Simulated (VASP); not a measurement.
# Pd (Fm-3m) in VASP: notebook

Runs on Pd. Level: PBE. Tasks: single point.

Everything below comes from runs of VASP 6.6.1. Logs are shortened: lines on timing, memory, paths and dates and some standing lists are left out, and cuts for length are marked.

**1. The cell of the first run**

It takes space group Fm-3m (No. 225, cubic). The conventional cell has a = 3.947 Å, b = 3.947 Å, c = 3.947 Å, α = 90.00°, β = 90.00°, γ = 90.00°. Within 3.7 Å of Pd (site symmetry m-3m) lie 12 Pd at 2.79 Å.

**2. Single point, PBE**

File INCAR:

```
ALGO = Normal
EDIFF = 1E-6
ENCUT = 500
GGA = PE
GGA_COMPAT = F
ISIF = 2
ISMEAR = -1
LASPH = T
LCHARG = F
LREAL = F
LWAVE = F
NBANDS = 50
NELM = 120
PREC = Accurate
SIGMA = 0.0816
```

File KPOINTS:

```
k-points
0
Gamma
  6 6 6
```

File POSCAR:

```
Pd
1.0
    0.0000000000      3.9469666398      3.9469666398
    3.9469666398      0.0000000000      3.9469666398
    3.9469666398      3.9469666398      0.0000000000
Pd
8
Direct
    0.0000000000      0.0000000000      0.0000000000
    0.0000000000      0.0000000000      0.5000000000
    0.0000000000      0.5000000000      0.0000000000
    0.0000000000      0.5000000000      0.5000000000
    0.5000000000      0.0000000000      0.0000000000
    0.5000000000      0.0000000000      0.5000000000
    0.5000000000      0.5000000000      0.0000000000
    0.5000000000      0.5000000000      0.5000000000
```

Potentials or basis: VASP PAW PBE potentials, release 64 (Pd).

Command:

```
> cat potpaw_PBE.64/Pd/POTCAR > POTCAR
> mpirun -np 1 vasp_std > vasp.out
```

OUTCAR:

```text
EDIFF = 1E-6
   ENCUT = 500
   GGA = PE
   ISIF = 2
   ISMEAR = -1
   LASPH = T
   LREAL = F
   NELM = 120
   PREC = Accurate

 ion  position               nearest neighbor table
   1  0.000  0.000  0.000-   2 2.79   3 2.79   5 2.79   2 2.79   4 2.79   6 2.79   3 2.79   4 2.79
                             7 2.79   5 2.79   6 2.79   7 2.79
   2  0.000  0.000  0.500-   1 2.79   4 2.79   6 2.79   1 2.79   3 2.79   5 2.79   3 2.79   4 2.79
                             8 2.79   5 2.79   6 2.79   8 2.79
   3  0.000  0.500  0.000-   1 2.79   4 2.79   7 2.79   2 2.79   4 2.79   8 2.79   1 2.79   2 2.79
                             5 2.79   5 2.79   7 2.79   8 2.79
   4  0.000  0.500  0.500-   2 2.79   3 2.79   8 2.79   1 2.79   3 2.79   7 2.79   1 2.79   2 2.79
                             6 2.79   6 2.79   7 2.79   8 2.79
   5  0.500  0.000  0.000-   1 2.79   6 2.79   7 2.79   2 2.79   6 2.79   8 2.79   3 2.79   7 2.79
                             8 2.79   1 2.79   2 2.79   3 2.79
   6  0.500  0.000  0.500-   2 2.79   5 2.79   8 2.79   1 2.79   5 2.79   7 2.79   4 2.79   7 2.79
                             8 2.79   1 2.79   2 2.79   4 2.79
   7  0.500  0.500  0.000-   3 2.79   5 2.79   8 2.79   4 2.79   6 2.79   8 2.79   1 2.79   5 2.79
                             6 2.79   1 2.79   3 2.79   4 2.79
   8  0.500  0.500  0.500-   4 2.79   6 2.79   7 2.79   3 2.79   5 2.79   7 2.79   2 2.79   5 2.79
                             6 2.79   2 2.79   3 2.79   4 2.79

  LATTYP: Found a face centered cubic cell.
 ALAT       =     7.8939332796

  Lattice vectors:

 A1 = (   0.0000000000,   3.9469666398,   3.9469666398)
 A2 = (   3.9469666398,   0.0000000000,   3.9469666398)
 A3 = (   3.9469666398,   3.9469666398,   0.0000000000)

Analysis of symmetry for initial positions (statically):
=====================================================================
 Subroutine PRICEL returns following result:

  LATTYP: Found a face centered cubic cell.
 ALAT       =     3.9469666398

  Lattice vectors:

 A1 = (   0.0000000000,   1.9734833199,   1.9734833199)
 A2 = (   1.9734833199,   0.0000000000,   1.9734833199)
 A3 = (   1.9734833199,   1.9734833199,   0.0000000000)

   8 primitive cells build up your supercell.

 Routine SETGRP: Setting up the symmetry group for a
 face centered cubic supercell.

 Subroutine GETGRP returns: Found 48 space group operations
 (whereof 48 operations were pure point group operations)
 out of a pool of 48 trial point group operations.

The static configuration has the point symmetry O_h .

Analysis of symmetry for dynamics (positions and initial velocities):
=====================================================================
 Subroutine PRICEL returns following result:

  LATTYP: Found a face centered cubic cell.
 ALAT       =     3.9469666398

  Lattice vectors:

 A1 = (   0.0000000000,   1.9734833199,   1.9734833199)
 A2 = (   1.9734833199,   0.0000000000,   1.9734833199)
 A3 = (   1.9734833199,   1.9734833199,   0.0000000000)

   8 primitive cells build up your supercell.

 Routine SETGRP: Setting up the symmetry group for a
 face centered cubic supercell.

 Subroutine GETGRP returns: Found 48 space group operations
 (whereof 48 operations were pure point group operations)
 out of a pool of 48 trial point group operations.

The dynamic configuration has the point symmetry O_h .

 Subroutine INISYM returns: Found 48 space group operations
 (whereof 48 operations are pure point group operations),
 and found     8 'primitive' translations

----------------------------------------------------------------------------------------

                                     Primitive cell

  volume of cell :      15.3720

  direct lattice vectors                    reciprocal lattice vectors
     0.000000000  1.973483320  1.973483320    -0.253359121  0.253359121  0.253359121
     1.973483320  0.000000000  1.973483320     0.253359121 -0.253359121  0.253359121
     1.973483320  1.973483320  0.000000000     0.253359121  0.253359121 -0.253359121

  length of vectors
     2.790926876  2.790926876  2.790926876     0.438830871  0.438830871  0.438830871

  position of ions in fractional coordinates (direct lattice)
     0.000000000  0.000000000  0.000000000

  ion indices of the primitive-cell ions
   primitive index   ion index
                 1           1

----------------------------------------------------------------------------------------

 KPOINTS: k-points

Automatic generation of k-mesh.
 Grid dimensions read from file:
 generate k-points for:    6    6    6

 Generating k-lattice:

  Cartesian coordinates                     Fractional coordinates (reciprocal lattice)
    -0.021113260  0.021113260  0.021113260     0.166666667  0.000000000  0.000000000
     0.021113260 -0.021113260  0.021113260     0.000000000  0.166666667  0.000000000
     0.021113260  0.021113260 -0.021113260     0.000000000  0.000000000  0.166666667

  Length of vectors
     0.036569239  0.036569239  0.036569239

  Shift w.r.t. Gamma in fractional coordinates (k-lattice)
     0.000000000  0.000000000  0.000000000

 Subroutine IBZKPT returns following result:
 ===========================================

 Found     16 irreducible k-points:

 Following reciprocal coordinates:
            Coordinates               Weight
  0.000000  0.000000  0.000000      1.000000
  0.166667  0.000000  0.000000      8.000000
  0.333333  0.000000  0.000000      8.000000
  0.500000  0.000000  0.000000      4.000000
  0.166667  0.166667  0.000000      6.000000
  0.333333  0.166667  0.000000     24.000000
[... 8 lines left out ...]
 -0.333333  0.333333  0.166667     24.000000
 -0.333333  0.500000  0.166667     12.000000
   k-points           NKPTS =     16   k-points in BZ     NKDIM =     16   number of bands    NBANDS=     50
   number of dos      NEDOS =    301   number of ions     NIONS =      8
   total plane-waves  NPLWV =  74088
   dimension x,y,z NGX =    42 NGY =   42 NGZ =   42
   dimension x,y,z NGXF=    84 NGYF=   84 NGZF=   84
   ions per type =               8
   NGX,Y,Z   is equivalent  to a cutoff of  12.51, 12.51, 12.51 a.u.
   NGXF,Y,Z  is equivalent  to a cutoff of  25.02, 25.02, 25.02 a.u.
 SYSTEM =  unknown system
   PREC   = accura    normal or accurate (medium, high low for compatibility)
   ISTART =      0    job   : 0-new  1-cont  2-samecut
   ICHARG =      2    charge: 1-file 2-atom 10-const
   ISPIN  =      1    spin polarized calculation?
   LNONCOLLINEAR =      F non collinear calculations
   LSORBIT =      F    spin-orbit coupling
   LASPH  =      T    aspherical Exc in radial PAW
   ENCUT  =  500.0 eV  36.75 Ry    6.06 a.u.  10.18 10.18 10.18*2*pi/ulx,y,z
   NELM   =    120;   NELMIN=  2; NELMDL= -5     # of ELM steps
   EDIFF  = 0.1E-05   stopping-criterion for ELM
   LREAL  =      F    real-space projection
   EDIFFG = 0.1E-04   stopping-criterion for IOM
   NSW    =      0    number of steps for IOM
   IBRION =     -1    ionic relax: 0-MD 1-quasi-New 2-CG
   NFREE  =      0    steps in history (QN), initial steepest desc. (CG)
   ISIF   =      2    stress and relaxation
   ISYM   =      2    0-nonsym 1-usesym 2-fastsym
   POTIM  = 0.5000    time-step for ionic-motion
   TEBEG  =    0.0;   TEEND  =   0.0 temperature during run
   PSTRESS=    0.0 pullay stress
   NELECT =      80.0000    total number of electrons
   NUPDOWN=      -1.0000    fix difference up-down
   EMIN   =  10.00;   EMAX   =-10.00  energy-range for DOS
   EFERMI =   0.00;   METHOD = LEGACY
   ISMEAR =    -1;   SIGMA  =   0.08  broadening in eV -4-tet -1-fermi 0-gaus
   EFERMI_NEDOS =   21; number of points for ismear=-14 and -15
   IALGO  =     38    algorithm
   IMIX   =      4    mixing-type and parameters
     AMIX     =   0.40;   BMIX     =  1.00
     AMIX_MAG =   1.60;   BMIX_MAG =  1.00
  volume/ion in A,a.u.               =      15.37       103.74
  Fermi-wavevector in a.u.,A,eV,Ry     =   1.418507  2.680589 27.377114  2.012161
  Thomas-Fermi vector in A             =   2.539625
   LORBIT       =      0    0 simple, 1 ext, 2 COOP (PROOUT), +10 PAW based schemes
   GGA     = PE    functional components
   LHFCALC =     F    Hartree Fock is set to
   AEXX    =    0.0000 exact exchange contribution
   IVDW    =     0    specifies the selected vdW correction
   LEPSILON=     F    determine dielectric tensor
   LRPA    =     F    only Hartree local field effects (RPA)
 non-spin polarized calculation
  energy-cutoff  :      500.00
  volume of cell :      122.98
 maximum number of plane-waves:      3143
 NGX is ok and might be reduce to    42

 number of electron      79.9999969 magnetization

 Free energy of the ion-electron system (eV)
  ---------------------------------------------------
  ext. energy  EPLUGINS =         0.00000000
  ---------------------------------------------------
  free energy    TOTEN  =       -41.96821642 eV

  energy without entropy =      -41.58917198  energy(sigma->0) =      -41.77869420

 E-fermi :   9.0898     XC(G=0): -12.9301

 val. band max:        9.0750416321   @ k =   0.1667   0.1667   0.0000
 cond. band min:       9.1026340025   @ k =   0.3333   0.0000   0.0000
 fundamental gap:      0.0275923704
 Fermi energy:         9.0898124153

 k-point     1 :       0.0000    0.0000    0.0000
  band No.  band energies     occupation
      1       2.2768      2.00000
      2       4.0455      2.00000
      3       4.0455      2.00000
      4       4.0455      2.00000
      5       4.1157      2.00000
      6       4.1157      2.00000
[... 42 lines left out ...]
     49      16.0952      0.00000
     50      16.0952      0.00000

 k-point     2 :       0.1667    0.0000    0.0000
  band No.  band energies     occupation
      1       2.5183      2.00000
      2       4.1572      2.00000
      3       4.1807      2.00000
      4       4.1807      2.00000
      5       4.1807      2.00000
      6       4.2775      2.00000
[... 734 lines left out ...]
 k-point    16 :      -0.3333    0.5000    0.1667
  band No.  band energies     occupation
      1       4.6380      2.00000
      2       4.6380      2.00000
      3       5.1611      2.00000
      4       5.1611      2.00000
      5       5.2175      2.00000
      6       5.2175      2.00000
[... 42 lines left out ...]
     49      18.3396      0.00000
     50      18.3396      0.00000

------------------------ aborting loop because EDIFF is reached ----------------------------------------

  FORCE on cell =-STRESS in cart. coord.  units (eV):
  Direction    XX          YY          ZZ          XY          YZ          ZX
  --------------------------------------------------------------------------------------
  -------------------------------------------------------------------------------------
  Total       -0.5349118     -0.5349118     -0.5349118     -0.0000000      0.0000000     -0.0000000
  in kB       -6.9690311     -6.9690311     -6.9690311     -0.0000000      0.0000000     -0.0000000
  external PRESSURE =      -6.9690311 kB  Pullay stress =       0.0000000 kB

 VOLUME and BASIS-vectors are now :
 -----------------------------------------------------------------------------
  energy-cutoff  :      500.00
  volume of cell :      122.98
      direct lattice vectors                 reciprocal lattice vectors
     0.000000000  3.946966640  3.946966640    -0.126679561  0.126679561  0.126679561
     3.946966640  0.000000000  3.946966640     0.126679561 -0.126679561  0.126679561
     3.946966640  3.946966640  0.000000000     0.126679561  0.126679561 -0.126679561

 POSITION                                       TOTAL-FORCE (eV/Angst)
 -----------------------------------------------------------------------------------
      0.00000      0.00000      0.00000        -0.000000      0.000000      0.000000
      1.97348      1.97348      0.00000         0.000000     -0.000000      0.000000
      1.97348      0.00000      1.97348         0.000000      0.000000     -0.000000
      3.94697      1.97348      1.97348        -0.000000      0.000000     -0.000000
      0.00000      1.97348      1.97348        -0.000000     -0.000000      0.000000
      1.97348      3.94697      1.97348         0.000000     -0.000000     -0.000000
      1.97348      1.97348      3.94697         0.000000     -0.000000     -0.000000
      3.94697      3.94697      3.94697        -0.000000     -0.000000     -0.000000
 -----------------------------------------------------------------------------------
    total drift:                               -0.000000     -0.000000      0.000000

  FREE ENERGIE OF THE ION-ELECTRON SYSTEM (eV)
  ---------------------------------------------------
  free  energy   TOTEN  =       -41.9682164160 eV

  energy  without entropy=      -41.5891719822  energy(sigma->0) =      -41.77869420
```

Wall time 2.2 min (1 thread of Intel Xeon (Emerald Rapids), shared host); peak memory 0.28 GiB.

What came out:

```
Free energy            : -41.9682 eV
Pressure               : -0.7 GPa
Band gap on the k mesh : zero (bands 40 and 41 overlap by 0.49 eV)
```

**3. Single point, PBE**

File INCAR:

```
SYSTEM = Pd
  PREC = Accurate
  ENCUT = 500
  EDIFF = 1E-6
  ISMEAR = -1
  SIGMA = 0.0816
  LREAL = .FALSE.
  LASPH = .TRUE.
  NELM = 120
  ALGO = Normal
  ISIF = 2
  LWAVE = .FALSE.
  LCHARG = .FALSE.
  GGA = PE
  NBANDS = 50
  GGA_COMPAT = .FALSE.
```

File KPOINTS:

```
Automatic mesh
0
G
  6 6 6
  0 0 0
```

POSCAR is that of step 2.

Potentials or basis: VASP PAW PBE potentials, release 64 (Pd).

Command:

```
> cat potpaw_PBE.64/Pd/POTCAR > POTCAR
> mpirun -np 1 vasp_std > vasp.out
```

Wall time 2.1 min (1 thread of Intel Xeon (Emerald Rapids), shared host); peak memory 0.28 GiB.

The run converged. Its results:

```
Free energy            : -41.9682 eV
Pressure               : -0.7 GPa
Band gap on the k mesh : zero (bands 40 and 41 overlap by 0.49 eV)
```

Levels at points of the mesh, in eV from the Fermi level:
```csv
k point,band 36,band 37,band 38,band 39,band 40,band 41,band 42,band 43,band 44,band 45
"(0.00, 0.00, 0.00)",0.27,0.27,0.27,0.27,0.27,0.27,1.12,1.12,1.12,1.12
"(0.50, 0.00, 0.00)",-1.01,0.06,0.06,0.06,0.06,0.06,0.06,3.61,3.61,3.61
"(0.50, 0.50, 0.00)",-1.19,-1.19,-1.19,-0.62,-0.62,0.27,0.27,2.24,2.24,2.24
```

The gap in the log of VASP goes by the Fermi energy; the results here count the filled bands.